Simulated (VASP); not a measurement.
# ZnS (P6_3mc) in VASP: single point with PBE

Aim: the single point of ZnS with PBE.

Everything below comes from runs of VASP 6.6.1. Logs are shortened: lines on timing, memory, paths and dates and some standing lists are left out, and cuts for length are marked.

## Step 1: The cell of the first run

Symmetry: P6_3mc, No. 186, hexagonal system. Conventional cell: a = 3.812 Å, b = 3.812 Å, c = 18.690 Å, α = 90.00°, β = 90.00°, γ = 120.00°. Within 3.1 Å of Zn (site symmetry 3m) lie 4 S at 2.33 to 2.34 Å. Zn (site symmetry 3m) has 4 S at 2.33 to 2.34 Å within 3.1 Å. Zn (site symmetry 3m) has 4 S at 2.33 to 2.34 Å within 3.1 Å. Within 3.1 Å of S (site symmetry 3m) lie 4 Zn at 2.33 to 2.34 Å. S (site symmetry 3m) has 4 Zn at 2.33 to 2.34 Å within 3.1 Å. S (site symmetry 3m) has 4 Zn at 2.33 to 2.34 Å within 3.1 Å.

## Step 2: Single point, PBE

The input, INCAR:

```
ALGO     = Normal         # electronic algorithm
EDIFF    = 1E-6           # SCF threshold, eV
ENCUT    = 500            # plane-wave cutoff, eV
GGA      = PE             # functional
GGA_COMPAT= F            
ISIF     = 2              # what is computed and relaxed
ISMEAR   = 0              # smearing method
LASPH    = T              # aspherical terms in the spheres
LCHARG   = F              # write CHGCAR
LREAL    = F              # projectors in reciprocal space
LWAVE    = F              # write WAVECAR
NBANDS   = 66             # bands
NELM     = 120            # most SCF steps
PREC     = Accurate       # precision mode
SIGMA    = 0.01           # smearing width, eV
```

The input, KPOINTS:

```
k-points
0
Gamma
  5 5 1
```

The input, POSCAR:

```
ZnS
1.0
    3.8120000000      0.0000000000      0.0000000000
   -1.9060000000      3.3012888400      0.0000000000
    0.0000000000      0.0000000000     18.6899900000
Zn S
6 6
Direct
    0.0000000000      0.0000000000      0.0000000000
    0.0000000000      0.0000000000      0.5000000000
    0.3333333333      0.6666666667      0.1666666667
    0.6666666667      0.3333333333      0.6666666667
    0.6666666667      0.3333333333      0.3333333333
    0.3333333333      0.6666666667      0.8333333333
    0.0000000000      0.0000000000      0.1250000000
    0.0000000000      0.0000000000      0.6250000000
    0.3333333333      0.6666666667      0.2916700000
    0.6666666667      0.3333333333      0.7916700000
    0.6666666667      0.3333333333      0.4583300000
    0.3333333333      0.6666666667      0.9583300000
```

Potentials or basis: VASP PAW PBE potentials, release 64 (Zn, S).

Launch:

```sh
cat potpaw_PBE.64/Zn/POTCAR potpaw_PBE.64/S/POTCAR > POTCAR
mpirun -np 1 vasp_std > vasp.out
```

OUTCAR:

```text
EDIFF = 1E-6
   ENCUT = 500
   GGA = PE
   ISIF = 2
   ISMEAR = 0
   LASPH = T
   LREAL = F
   NELM = 120
   PREC = Accurate

 ion  position               nearest neighbor table
   1  0.000  0.000  0.000-  12 2.33  12 2.33  12 2.33   7 2.34
   2  0.000  0.000  0.500-  11 2.33  11 2.33  11 2.33   8 2.34
   3  0.333  0.667  0.167-   7 2.33   7 2.33   7 2.33   9 2.34
   4  0.667  0.333  0.667-   8 2.33   8 2.33   8 2.33  10 2.34
   5  0.667  0.333  0.333-   9 2.33   9 2.33   9 2.33  11 2.34
   6  0.333  0.667  0.833-  10 2.33  10 2.33  10 2.33  12 2.34
   7  0.000  0.000  0.125-   3 2.33   3 2.33   3 2.33   1 2.34
   8  0.000  0.000  0.625-   4 2.33   4 2.33   4 2.33   2 2.34
   9  0.333  0.667  0.292-   5 2.33   5 2.33   5 2.33   3 2.34
  10  0.667  0.333  0.792-   6 2.33   6 2.33   6 2.33   4 2.34
  11  0.667  0.333  0.458-   2 2.33   2 2.33   2 2.33   5 2.34
  12  0.333  0.667  0.958-   1 2.33   1 2.33   1 2.33   6 2.34

  LATTYP: Found a hexagonal cell.
 ALAT       =     3.8120000000
 C/A-ratio  =     4.9029354669

  Lattice vectors:

 A1 = (   3.8120000000,   0.0000000000,   0.0000000000)
 A2 = (  -1.9060000000,   3.3012888400,   0.0000000000)
 A3 = (   0.0000000000,   0.0000000000,  18.6899900000)

Analysis of symmetry for initial positions (statically):
=====================================================================
 Subroutine PRICEL returns:
 Original cell was already a primitive cell.

 Routine SETGRP: Setting up the symmetry group for a
 hexagonal supercell.

 Subroutine GETGRP returns: Found 12 space group operations
 (whereof  6 operations were pure point group operations)
 out of a pool of 24 trial point group operations.

The static configuration has the point symmetry C_3v.
 The point group associated with its full space group is C_6v.

Analysis of symmetry for dynamics (positions and initial velocities):
=====================================================================
 Subroutine PRICEL returns:
 Original cell was already a primitive cell.

 Routine SETGRP: Setting up the symmetry group for a
 hexagonal supercell.

 Subroutine GETGRP returns: Found 12 space group operations
 (whereof  6 operations were pure point group operations)
 out of a pool of 24 trial point group operations.

The dynamic configuration has the point symmetry C_3v.
 The point group associated with its full space group is C_6v.

[... 108 lines left out ...]
   PSTRESS=    0.0 pullay stress
   NELECT =     108.0000    total number of electrons
   NUPDOWN=      -1.0000    fix difference up-down
   EMIN   =  10.00;   EMAX   =-10.00  energy-range for DOS
   EFERMI =   0.00;   METHOD = LEGACY
   ISMEAR =     0;   SIGMA  =   0.01  broadening in eV -4-tet -1-fermi 0-gaus
   EFERMI_NEDOS =   21; number of points for ismear=-14 and -15
   IALGO  =     38    algorithm
   IMIX   =      4    mixing-type and parameters
     AMIX     =   0.40;   BMIX     =  1.00
     AMIX_MAG =   1.60;   BMIX_MAG =  1.00
  volume/ion in A,a.u.               =      19.60       132.27
  Fermi-wavevector in a.u.,A,eV,Ry     =   1.262993  2.386711 21.703349  1.595151
  Thomas-Fermi vector in A             =   2.396373
   LORBIT       =      0    0 simple, 1 ext, 2 COOP (PROOUT), +10 PAW based schemes
   GGA     = PE    functional components
   LHFCALC =     F    Hartree Fock is set to
   AEXX    =    0.0000 exact exchange contribution
   IVDW    =     0    specifies the selected vdW correction
   LEPSILON=     F    determine dielectric tensor
   LRPA    =     F    only Hartree local field effects (RPA)
 non-spin polarized calculation
 Gauss-broadening in eV      SIGMA  =   0.01
  energy-cutoff  :      500.00
  volume of cell :      235.20
 maximum number of plane-waves:      5995
 NGX is ok and might be reduce to    28

 number of electron     107.9999995 magnetization

 Free energy of the ion-electron system (eV)
  ---------------------------------------------------
  ext. energy  EPLUGINS =         0.00000000
  ---------------------------------------------------
  free energy    TOTEN  =       -41.01249958 eV

  energy without entropy =      -41.01249958  energy(sigma->0) =      -41.01249958

 E-fermi :   2.2393     XC(G=0):  -9.6564

 val. band max:        2.1763929639   @ k =   0.0000   0.0000   0.0000
 cond. band min:       4.3421738882   @ k =   0.0000   0.0000   0.0000
 fundamental gap:      2.1657809243
 Fermi energy:         2.2393456978

 k-point     1 :       0.0000    0.0000    0.0000
  band No.  band energies     occupation
      1     -11.0165      2.00000
      2     -10.8150      2.00000
      3     -10.8065      2.00000
      4     -10.3484      2.00000
      5     -10.3404      2.00000
      6     -10.0747      2.00000
[... 334 lines left out ...]
     65       8.6412      0.00000
     66       8.6634      0.00000

------------------------ aborting loop because EDIFF is reached ----------------------------------------

  FORCE on cell =-STRESS in cart. coord.  units (eV):
  Direction    XX          YY          ZZ          XY          YZ          ZX
  --------------------------------------------------------------------------------------
  -------------------------------------------------------------------------------------
  Total        3.4936525      3.4936525      3.3992588      0.0000000      0.0000000      0.0000000
  in kB       23.7982383     23.7982383     23.1552420      0.0000000      0.0000000      0.0000000
  external PRESSURE =      23.5839062 kB  Pullay stress =       0.0000000 kB

 VOLUME and BASIS-vectors are now :
 -----------------------------------------------------------------------------
  energy-cutoff  :      500.00
  volume of cell :      235.20
      direct lattice vectors                 reciprocal lattice vectors
     3.812000000  0.000000000  0.000000000     0.262329486  0.151455999  0.000000000
    -1.906000000  3.301288840  0.000000000     0.000000000  0.302911998  0.000000000
     0.000000000  0.000000000 18.689990000     0.000000000  0.000000000  0.053504577

 POSITION                                       TOTAL-FORCE (eV/Angst)
 -----------------------------------------------------------------------------------
      0.00000      0.00000      0.00000        -0.000000      0.000000      0.000245
      0.00000      0.00000      9.34500         0.000000      0.000000      0.000245
     -0.00000      2.20086      3.11500         0.000000      0.000000      0.019412
      1.90600      1.10043     12.45999        -0.000000      0.000000      0.019412
      1.90600      1.10043      6.23000         0.000000      0.000000      0.004485
     -0.00000      2.20086     15.57499        -0.000000     -0.000000      0.004485
      0.00000      0.00000      2.33625         0.000000      0.000000      0.019785
      0.00000      0.00000     11.68124         0.000000      0.000000      0.019785
     -0.00000      2.20086      5.45131         0.000000      0.000000     -0.010723
      1.90600      1.10043     14.79630        -0.000000      0.000000     -0.010723
      1.90600      1.10043      8.56618         0.000000      0.000000     -0.033205
     -0.00000      2.20086     17.91118        -0.000000      0.000000     -0.033205
 -----------------------------------------------------------------------------------
    total drift:                               -0.000002     -0.000003     -0.000198

  FREE ENERGIE OF THE ION-ELECTRON SYSTEM (eV)
  ---------------------------------------------------
  free  energy   TOTEN  =       -41.0124995787 eV

  energy  without entropy=      -41.0124995787  energy(sigma->0) =      -41.01249958
```

It took 3.9 min on 1 thread of Intel Xeon 8481C, shared host; peak memory 0.33 GiB.

Results:

```
Free energy            : -41.0125 eV
Pressure               : 2.4 GPa
Largest force          : 0.033 eV/Å
Band gap on the k mesh : 2.17 eV
```

Forces in eV/Å, atoms in the order of the input:
```
Zn   0.000  0.000  0.000
Zn   0.000  0.000  0.000
Zn   0.000  0.000  0.019
Zn   0.000  0.000  0.019
Zn   0.000  0.000  0.004
Zn   0.000  0.000  0.004
S    0.000  0.000  0.020
S    0.000  0.000  0.020
S    0.000  0.000 -0.011
S    0.000  0.000 -0.011
S    0.000  0.000 -0.033
S    0.000  0.000 -0.033
```

Levels at points of the mesh, in eV from the valence-band top:
| k point | band 50 | band 51 | band 52 | band 53 | band 54 | band 55 | band 56 | band 57 | band 58 | band 59 |
| --- | --- | --- | --- | --- | --- | --- | --- | --- | --- | --- |
| (0.00, 0.00, 0.00) | -0.24 | -0.24 | -0.02 | 0.00 | 0.00 | 2.17 | 3.21 | 3.26 | 3.34 | 3.37 |
